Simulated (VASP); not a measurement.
Input of a VASP 6.6.1 run:

The input INCAR:

```
SYSTEM = MoS2
PREC = Accurate ; ENCUT = 500
EDIFF = 1E-6 ; ISMEAR = -1
SIGMA = 0.05 ; LREAL = .FALSE.
LASPH = .TRUE. ; NELM = 120
ALGO = Normal ; ISIF = 2
LWAVE = .FALSE. ; LCHARG = .FALSE.
GGA = PS ; NBANDS = 20
GGA_COMPAT = .FALSE.
```

File KPOINTS:

```
regular mesh
0
G
  10 10 2
  0 0 0
```

Contents of POSCAR:

```
MoS2
1.0
    3.1410919950      0.0000000000      0.0000000000
   -1.5705459975      2.7202654585      0.0000000000
    0.0000000000      0.0000000000     17.1003199295
Mo S
1 2
Direct
    0.0000000000      0.0000000000      0.0000000000
    0.3333333333      0.6666666667      0.0894930000
    0.3333333333      0.6666666667      0.9105070000
```

Potentials or basis: VASP PAW PBE potentials, release 64 (Mo_sv, S).

The run is started by

```sh
$ cat potpaw_PBE.64/Mo_sv/POTCAR potpaw_PBE.64/S/POTCAR > POTCAR
$ mpirun -np 1 vasp_std > vasp.out
```

(1) Estimate the band gap on the k mesh.

(2) What does it give for the largest force?

Results:

(1) 1.86 eV (least direct gap 2.04 eV).

(2) 0.563 eV/Å.

Caveat: there is no dipole correction, which matters where the two faces differ; the PAW data sets were made with another functional, which shifts forces and pressure a little.

Run time: the PBEsol single point behind this (3 atoms in its input) took 98 s (wall time) on one MPI rank of Intel Xeon 8481C. The host was shared with other jobs.
